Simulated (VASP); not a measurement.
Write the native input for VASP 6.6.1 that does the following.

- Task: single point
- Functional: PBEsol
- Potentials or basis: VASP PAW PBE potentials, release 64 (Ni_sv_GW, O)
- Cutoff: 700 eV
- k mesh: 12 × 12 × 6
- Occupations: gaussian, width 0.05 eV
- Spin: no spin polarisation
- Dipole correction: no
- Further INCAR settings: ALGO = Normal; EDIFF = 1e-06; NBANDS = 22

The structure of NiO2 lies in POSCAR:

```
NiO2
1.0
    2.8419904474      0.0000000000      0.0000000000
   -1.4209952237      2.4612359247      0.0000000000
    0.0000000000      0.0000000000      4.7717019612
Ni O
1 2
Direct
    0.0000000000      0.0000000000      0.5000000000
    0.6666666667      0.3333333333      0.6499533987
    0.3333333333      0.6666666667      0.3500466013
```

This cell differs from its parent crystal: atoms shifted along a free coordinate, c/a of the conventional cell at fixed volume 1.6790.

These files were run (other wordings do the same):

INCAR

```
  PREC = Accurate
  ENCUT = 700
  EDIFF = 1E-6
  ISMEAR = 0
  SIGMA = 0.05
  LREAL = F
  LASPH = T
  NELM = 120
  ALGO = Normal
  ISIF = 2
  LWAVE = F
  LCHARG = F
  GGA = PS
  NBANDS = 22
  GGA_COMPAT = F
```

KPOINTS

```
Automatic mesh
0
Gamma
  12 12 6
```

Potentials or basis: VASP PAW PBE potentials, release 64 (Ni_sv_GW, O).

Command:

```sh
$ cat potpaw_PBE.64/Ni_sv_GW/POTCAR potpaw_PBE.64/O/POTCAR > POTCAR
$ mpirun -np 1 vasp_std > vasp.out
```

Results of the run:

```yaml
Pressure: 24.5 GPa
Largest_force: 3.918 eV/Å
Band_gap_on_the_k_mesh: 0.75 eV (least direct gap 1.23 eV)
```

Caveat: the cell stands under pressure; the PAW data sets were made with another functional, which shifts forces and pressure a little; the run has no spin polarisation.

Run time: 86 s on 1 thread of Intel(R) Xeon(R) Platinum 8559C (Emerald Rapids), on a shared host, peak memory 0.27 GiB.
